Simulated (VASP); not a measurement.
## ZrS3: single point with PBE+D3(BJ)

ZrS3, a slab with vacuum:

```xyz
4
Lattice="3.5417 0.0000 0.0000 -1.7709 3.0672 0.0000 0.0000 0.0000 18.6514" Properties=species:S:1:pos:R:3 pbc="T T T"
Zr    0.0000    0.0000    5.5757
S     0.0000    2.0448    7.1514
S     0.0000    2.0448    4.0000
S     0.8854    2.5560    8.8513
```

```json
{
 "Program": "VASP 6.6.1",
 "Task": "single point",
 "Functional": "PBE",
 "Dispersion": "D3(BJ)",
 "Potentials or basis": "VASP PAW PBE potentials, release 64 (Zr_sv, S)",
 "Cutoff": "400 eV",
 "k mesh": "9 × 9 × 1",
 "Occupations": "gaussian, width 0.05 eV",
 "Spin": "collinear spin",
 "Starting moments": "[0.0, 0.0, 0.0, 2.0] μB",
 "Dipole correction": "yes",
 "Further INCAR settings": "ALGO = Normal; EDIFF = 1e-06; NBANDS = 27; NELMDL = -8"
}
```

| Property | Result |
| --- | --- |
| Largest force | 0.685 eV/Å |
| Net moment | 0.11 μB per cell |
| Site moments | Zr +0.01; S +0.00, +0.06 (each value once) μB |
| Valence electrons inside the program's atomic spheres | Zr 9.75; S 3.71, 3.72, 3.63 |
| Dispersion energy per atom | -0.287 eV |

Forces on the atoms (eV/Å):
```
Zr  -0.006 -0.004 -0.209
S    0.258  0.149 -0.305
S   -0.169 -0.098  0.656
S   -0.083 -0.048 -0.142
```

Levels at points of the mesh, in eV from the Fermi level:
Spin up:
| k point | band 11 | band 12 | band 13 | band 14 | band 15 | band 16 | band 17 | band 18 | band 19 | band 20 |
| --- | --- | --- | --- | --- | --- | --- | --- | --- | --- | --- |
| (0.00, 0.00, 0.00) | -2.61 | -1.95 | -1.90 | -0.86 | -0.12 | 0.74 | 2.00 | 2.69 | 2.82 | 2.87 |
Spin down:
```csv
k point,band 13,band 14,band 15,band 16,band 17,band 18
"(0.00, 0.00, 0.00)",-1.89,-0.83,0.02,0.75,2.01,2.71
```

Wall time 3.9 min on 1 thread of Oxide Virtual Turin-like Processor, on a shared host, peak memory 0.36 GiB.
